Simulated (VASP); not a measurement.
Crystal: SnO2.

```
CELL_PARAMETERS angstrom
4.82746 0.00000 0.00000
0.00000 4.82746 0.00000
0.00000 0.00000 3.23795
ATOMIC_POSITIONS crystal
Sn 0.50000 0.50000 0.50000
Sn 0.00000 0.00000 0.00000
O 0.19340 0.80660 0.50000
O 0.80660 0.19340 0.50000
O 0.30660 0.30660 0.00000
O 0.69340 0.69340 0.00000
```

Base run:

```yaml
Program: VASP 6.6.1
Functional: r2SCAN
Potentials_or_basis: VASP PAW PBE potentials, release 64 (Sn_d, O)
Cutoff: 660 eV
k_mesh: 6 × 6 × 9
Occupations: fermi-dirac, width 0.01 eV
Spin: no spin polarisation
```

Its results: band gap on the k mesh 1.35 eV; pressure -6.9 GPa; largest force 0.009 eV/Å.

Question: The run is repeated on the same cell with these changes: functional from r2SCAN to PBE; cutoff from 660 eV to 600 eV; occupations from fermi-dirac, width 0.01 eV to gaussian, width 0.01 eV. What comes out?

Answer: Band gap on the k mesh 0.67 eV; pressure 0.5 GPa; largest force 0.019 eV/Å.

Caveats: spin-orbit coupling is left out, which moves the levels of the heavy elements; the cell stands under tension (at least some runs); the PAW data sets were made with another functional, which shifts forces and pressure a little (at least some runs); semilocal functionals underestimate gaps, and a narrow one can read as zero (at least some runs).

Wall times with 6 atoms in the input: PBE single point, 3 min; r2SCAN single point, 9.1 min. They ran on one MPI rank of virtual AMD Turin. Launch command: `mpirun -np 1 vasp_std > vasp.out`. Each time covers all that its run computed. The hosts were shared, so the times are rough.
